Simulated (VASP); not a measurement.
# Ta in VASP: single point with PBE+D3(BJ)

Aim: the single point of Ta with PBE+D3(BJ).

Everything below comes from runs of VASP 6.6.1. Logs are shortened: lines on timing, memory, paths and dates and some standing lists are left out, and cuts for length are marked.

**1. The cell of the first run**

The cell holds a slab with vacuum, 4 atoms: a = 3.382 Å, b = 3.382 Å, c = 26.328 Å, α = 90.00°, β = 90.00°, γ = 90.00°.

**2. Single point, PBE+D3(BJ)**

Contents of INCAR:

```
SYSTEM = Ta
ALGO = Normal ; DIPOL = 0.5 0.5 0.673
EDIFF = 1E-6 ; ENCUT = 400
GGA = PE ; GGA_COMPAT = .FALSE.
IDIPOL = 3 ; ISIF = 2
ISMEAR = 1 ; IVDW = 12
LASPH = .TRUE. ; LCHARG = .FALSE.
LDIPOL = .TRUE. ; LREAL = .FALSE.
LWAVE = .FALSE. ; NBANDS = 30
NELM = 120 ; NELMDL = -8
PREC = Accurate ; SIGMA = 0.1
```

Contents of KPOINTS:

```
k-points
0
G
  10 10 1
  0 0 0
```

Contents of POSCAR:

```
Ta
1.0
    3.3821397276      0.0000000000      0.0000000000
    0.0000000000      3.3821397276      0.0000000000
    0.0000000000      0.0000000000     26.3278963968
Ta
4
Direct
    0.0000000000      0.0000000000      0.5875314044
    0.5000000000      0.5000000000      0.6419621585
    1.0000000000      0.0000000000      0.7054111549
    0.5000000000      0.5000000000      0.7581911391
```

Potentials or basis: VASP PAW PBE potentials, release 64 (Ta_pv).

The run is started by

```bash
$ cat potpaw_PBE.64/Ta_pv/POTCAR > POTCAR
$ mpirun -np 1 vasp_std > vasp.out
```

OUTCAR:

```text
SYSTEM = Ta
   EDIFF = 1E-6
   ENCUT = 400
   GGA = PE
   ISIF = 2
   ISMEAR = 1
   IVDW = 12
   LASPH = .TRUE.
   LREAL = .FALSE.
   NELM = 120
   NELMDL = -8
   PREC = Accurate
 IVDW          = 12

 ion  position               nearest neighbor table
   1  0.000  0.000  0.588-   2 2.79   2 2.79   2 2.79   2 2.79   3 3.10
   2  0.500  0.500  0.642-   1 2.79   1 2.79   1 2.79   1 2.79   3 2.92   3 2.92   3 2.92   3 2.92
                             4 3.06
   3  0.000  0.000  0.705-   4 2.77   4 2.77   4 2.77   4 2.77   2 2.92   2 2.92   2 2.92   2 2.92
                             1 3.10
   4  0.500  0.500  0.758-   3 2.77   3 2.77   3 2.77   3 2.77   2 3.06

  LATTYP: Found a simple tetragonal cell.
 ALAT       =     3.3821397276
 C/A-ratio  =     7.7843905093

  Lattice vectors:

 A1 = (   3.3821397276,   0.0000000000,   0.0000000000)
 A2 = (   0.0000000000,   3.3821397276,   0.0000000000)
 A3 = (   0.0000000000,   0.0000000000,  26.3278963968)

Analysis of symmetry for initial positions (statically):
=====================================================================
 Subroutine PRICEL returns:
 Original cell was already a primitive cell.

 Routine SETGRP: Setting up the symmetry group for a
 simple tetragonal supercell.

 Subroutine GETGRP returns: Found  8 space group operations
 (whereof  8 operations were pure point group operations)
 out of a pool of 16 trial point group operations.

The static configuration has the point symmetry C_4v.

Analysis of symmetry for dynamics (positions and initial velocities):
=====================================================================
 Subroutine PRICEL returns:
 Original cell was already a primitive cell.

 Routine SETGRP: Setting up the symmetry group for a
 simple tetragonal supercell.

 Subroutine GETGRP returns: Found  8 space group operations
 (whereof  8 operations were pure point group operations)
 out of a pool of 16 trial point group operations.

The dynamic configuration has the point symmetry C_4v.

 Subroutine INISYM returns: Found  8 space group operations
 (whereof  8 operations are pure point group operations),
 and found     1 'primitive' translations

----------------------------------------------------------------------------------------

                                     Primitive cell

  volume of cell :     301.1614

  direct lattice vectors                    reciprocal lattice vectors
     3.382139728  0.000000000  0.000000000     0.295670812  0.000000000  0.000000000
     0.000000000  3.382139728  0.000000000     0.000000000  0.295670812  0.000000000
     0.000000000  0.000000000 26.327896397     0.000000000  0.000000000  0.037982526

  length of vectors
     3.382139728  3.382139728 26.327896397     0.295670812  0.295670812  0.037982526

  position of ions in fractional coordinates (direct lattice)
     0.000000000  0.000000000  0.587531404
     0.500000000  0.500000000  0.641962159
     0.000000000  0.000000000  0.705411155
     0.500000000  0.500000000  0.758191139

  ion indices of the primitive-cell ions
   primitive index   ion index
                 1           1
                 2           2
                 3           3
                 4           4

----------------------------------------------------------------------------------------

 KPOINTS: k-points

Automatic generation of k-mesh.
 Grid dimensions read from file:
 generate k-points for:   10   10    1

 Generating k-lattice:

  Cartesian coordinates                     Fractional coordinates (reciprocal lattice)
     0.029567081  0.000000000  0.000000000     0.100000000  0.000000000  0.000000000
     0.000000000  0.029567081  0.000000000     0.000000000  0.100000000  0.000000000
     0.000000000  0.000000000  0.037982526     0.000000000  0.000000000  1.000000000

  Length of vectors
     0.029567081  0.029567081  0.037982526

  Shift w.r.t. Gamma in fractional coordinates (k-lattice)
     0.000000000  0.000000000  0.000000000

 Subroutine IBZKPT returns following result:
 ===========================================

 Found     21 irreducible k-points:

 Following reciprocal coordinates:
            Coordinates               Weight
  0.000000  0.000000  0.000000      1.000000
  0.100000  0.000000  0.000000      4.000000
  0.200000  0.000000  0.000000      4.000000
  0.300000  0.000000  0.000000      4.000000
  0.400000  0.000000  0.000000      4.000000
  0.500000  0.000000  0.000000      2.000000
[... 13 lines left out ...]
  0.500000  0.400000  0.000000      4.000000
  0.500000  0.500000  0.000000      1.000000
   k-points           NKPTS =     21   k-points in BZ     NKDIM =     21   number of bands    NBANDS=     30
   number of dos      NEDOS =    301   number of ions     NIONS =      4
   total plane-waves  NPLWV = 103680
   dimension x,y,z NGX =    24 NGY =   24 NGZ =  180
   dimension x,y,z NGXF=    48 NGYF=   48 NGZF=  360
   ions per type =               4
   NGX,Y,Z   is equivalent  to a cutoff of  11.80, 11.80, 11.37 a.u.
   NGXF,Y,Z  is equivalent  to a cutoff of  23.59, 23.59, 22.73 a.u.
 SYSTEM =  Ta
   PREC   = accura    normal or accurate (medium, high low for compatibility)
   ISTART =      0    job   : 0-new  1-cont  2-samecut
   ICHARG =      2    charge: 1-file 2-atom 10-const
   ISPIN  =      1    spin polarized calculation?
   LNONCOLLINEAR =      F non collinear calculations
   LSORBIT =      F    spin-orbit coupling
   LASPH  =      T    aspherical Exc in radial PAW
   ENCUT  =  400.0 eV  29.40 Ry    5.42 a.u.   5.52  5.52 42.93*2*pi/ulx,y,z
   NELM   =    120;   NELMIN=  2; NELMDL= -8     # of ELM steps
   EDIFF  = 0.1E-05   stopping-criterion for ELM
   LREAL  =      F    real-space projection
   EDIFFG = 0.1E-04   stopping-criterion for IOM
   NSW    =      0    number of steps for IOM
   IBRION =     -1    ionic relax: 0-MD 1-quasi-New 2-CG
   NFREE  =      0    steps in history (QN), initial steepest desc. (CG)
   ISIF   =      2    stress and relaxation
   ISYM   =      2    0-nonsym 1-usesym 2-fastsym
   POTIM  = 0.5000    time-step for ionic-motion
   TEBEG  =    0.0;   TEEND  =   0.0 temperature during run
   PSTRESS=    0.0 pullay stress
   NELECT =      44.0000    total number of electrons
   NUPDOWN=      -1.0000    fix difference up-down
   EMIN   =  10.00;   EMAX   =-10.00  energy-range for DOS
   EFERMI =   0.00;   METHOD = LEGACY
   ISMEAR =     1;   SIGMA  =   0.10  broadening in eV -4-tet -1-fermi 0-gaus
   EFERMI_NEDOS =   21; number of points for ismear=-14 and -15
   IALGO  =     38    algorithm
   IMIX   =      4    mixing-type and parameters
     AMIX     =   0.40;   BMIX     =  1.00
     AMIX_MAG =   1.60;   BMIX_MAG =  1.00
  volume/ion in A,a.u.               =      75.29       508.08
  Fermi-wavevector in a.u.,A,eV,Ry     =   0.862236  1.629389 10.115256  0.743450
  Thomas-Fermi vector in A             =   1.980008
   LORBIT       =      0    0 simple, 1 ext, 2 COOP (PROOUT), +10 PAW based schemes
   GGA     = PE    functional components
   LHFCALC =     F    Hartree Fock is set to
   AEXX    =    0.0000 exact exchange contribution
   IVDW    =    12    specifies the selected vdW correction
   LEPSILON=     F    determine dielectric tensor
   LRPA    =     F    only Hartree local field effects (RPA)
 non-spin polarized calculation
 Methfessel and Paxton  Order N= 1 SIGMA  =   0.10
  energy-cutoff  :      400.00
  volume of cell :      301.16
 maximum number of plane-waves:      5565
 NGX is ok and might be reduce to    24

 dipolmoment           0.000000      0.000000      0.002601 electrons x Angstroem

 number of electron      43.9999990 magnetization

 dipolmoment           0.000000      0.000000     -0.002658 electrons x Angstroem

 Free energy of the ion-electron system (eV)
  ---------------------------------------------------
  ext. energy  EPLUGINS =         0.00000000
  ---------------------------------------------------
  free energy    TOTEN  =       -43.33954756 eV

  energy without entropy =      -43.33859811  energy(sigma->0) =      -43.33923108

 E-fermi :  -1.3310     XC(G=0):  -3.9079

 val. band max:       -1.3481880241   @ k =   0.0000   0.0000   0.0000
 cond. band min:      -1.3148236509   @ k =   0.0000   0.0000   0.0000
 fundamental gap:      0.0333643732
 Fermi energy:        -1.3309572205

 k-point     1 :       0.0000    0.0000    0.0000
  band No.  band energies     occupation
      1     -36.0735      2.00000
      2     -35.9898      2.00000
      3     -35.9218      2.00000
      4     -35.9218      2.00000
      5     -35.8508      2.00000
      6     -35.8508      2.00000
[... 22 lines left out ...]
     29       0.1711     -0.00000
     30       1.9025      0.00000

 k-point     2 :       0.1000    0.0000    0.0000
  band No.  band energies     occupation
      1     -36.0858      2.00000
      2     -36.0001      2.00000
      3     -35.9320      2.00000
      4     -35.9098      2.00000
      5     -35.8758      2.00000
      6     -35.8411      2.00000
[... 22 lines left out ...]
     29       0.7953      0.00000
     30       1.7055      0.00000

 k-point     3 :       0.2000    0.0000    0.0000
  band No.  band energies     occupation
      1     -36.1147      2.00000
      2     -36.0386      2.00000
      3     -35.9655      2.00000
      4     -35.9166      2.00000
      5     -35.8781      2.00000
      6     -35.8138      2.00000
[... 22 lines left out ...]
     29       1.3206      0.00000
     30       1.6052      0.00000

 k-point     4 :       0.3000    0.0000    0.0000
  band No.  band energies     occupation
      1     -36.1452      2.00000
      2     -36.1001      2.00000
      3     -35.9994      2.00000
      4     -35.9575      2.00000
      5     -35.8384      2.00000
      6     -35.7755      2.00000
[... 22 lines left out ...]
     29       1.6668      0.00000
     30       1.8967      0.00000

 k-point     5 :       0.4000    0.0000    0.0000
  band No.  band energies     occupation
      1     -36.1688      2.00000
      2     -36.1460      2.00000
      3     -36.0276      2.00000
      4     -35.9925      2.00000
      5     -35.8059      2.00000
      6     -35.7400      2.00000
[... 22 lines left out ...]
     29       1.7777      0.00000
     30       2.0940      0.00000
[... 427 lines left out ...]
     29       2.2333      0.00000
     30       2.2493      0.00000

 k-point    19 :       0.4000    0.4000    0.0000
  band No.  band energies     occupation
      1     -36.1406      2.00000
      2     -36.1276      2.00000
      3     -36.0792      2.00000
      4     -36.0387      2.00000
      5     -35.9951      2.00000
      6     -35.9331      2.00000
[... 22 lines left out ...]
     29       2.3688      0.00000
     30       2.4044      0.00000

 k-point    20 :       0.5000    0.4000    0.0000
  band No.  band energies     occupation
      1     -36.1484      2.00000
      2     -36.1474      2.00000
      3     -36.0648      2.00000
      4     -36.0633      2.00000
      5     -35.9940      2.00000
      6     -35.9398      2.00000
[... 22 lines left out ...]
     29       2.3144      0.00000
     30       2.3598      0.00000

 k-point    21 :       0.5000    0.5000    0.0000
  band No.  band energies     occupation
      1     -36.1642      2.00000
      2     -36.1642      2.00000
      3     -36.0583      2.00000
      4     -36.0583      2.00000
      5     -36.0062      2.00000
      6     -35.9512      2.00000
[... 22 lines left out ...]
     29       2.2908      0.00000
     30       2.3546      0.00000

------------------------ aborting loop because EDIFF is reached ----------------------------------------

 vacuum level on the upper side and lower side of the slab       (xc-potential included)        -0.028         0.013

 Edisp (eV)   -1.57311

 E8    (eV) :    -0.8630

  FORCE on cell =-STRESS in cart. coord.  units (eV):
  Direction    XX          YY          ZZ          XY          YZ          ZX
  --------------------------------------------------------------------------------------
  -------------------------------------------------------------------------------------
  Total      -5.10762    -5.10762     0.22645     0.00000     0.00000     0.00000
  in kB     -27.17251   -27.17251     1.20472     0.00000     0.00000     0.00000
  external pressure =      -17.71 kB  Pullay stress =        0.00 kB

 VOLUME and BASIS-vectors are now :
 -----------------------------------------------------------------------------
  energy-cutoff  :      400.00
  volume of cell :      301.16
      direct lattice vectors                 reciprocal lattice vectors
     3.382139728  0.000000000  0.000000000     0.295670812  0.000000000  0.000000000
     0.000000000  3.382139728  0.000000000     0.000000000  0.295670812  0.000000000
     0.000000000  0.000000000 26.327896397     0.000000000  0.000000000  0.037982526

 POSITION                                       TOTAL-FORCE (eV/Angst)
 -----------------------------------------------------------------------------------
      0.00000      0.00000     15.46847        -0.000000      0.000000     -0.018239
      1.69107      1.69107     16.90151        -0.000000     -0.000000      0.125358
      0.00000      0.00000     18.57199        -0.000000      0.000000     -0.419091
      1.69107      1.69107     19.96158         0.000000      0.000000      0.311972
 -----------------------------------------------------------------------------------
    total drift:                                0.000000      0.000000      0.000188

  FREE ENERGIE OF THE ION-ELECTRON SYSTEM (eV)
  ---------------------------------------------------
  free  energy   TOTEN  =       -44.9126566778 eV

  energy  without entropy=      -44.9117072248  energy(sigma->0) =      -44.91234019

 vacuum level on the upper side and lower side of the slab         2.372         2.414
```

Run time: 6.2 min. Hardware: 1 thread of Intel Xeon (Emerald Rapids), shared host; peak memory 0.35 GiB.

What came out:

```
Free energy                : -44.9127 eV
Largest force              : 0.419 eV/Å
Band gap on the k mesh     : zero (bands 22 and 23 overlap by 0.86 eV)
Dispersion energy per atom : -0.393 eV
```

Forces in eV/Å, atoms in the order of the input:
```
Ta   0.000  0.000 -0.018
Ta   0.000  0.000  0.125
Ta   0.000  0.000 -0.419
Ta   0.000  0.000  0.312
```

Caveat: spin-orbit coupling is left out, which moves the levels of the heavy elements.

The gap in the log of VASP goes by the Fermi energy; the results here count the filled bands.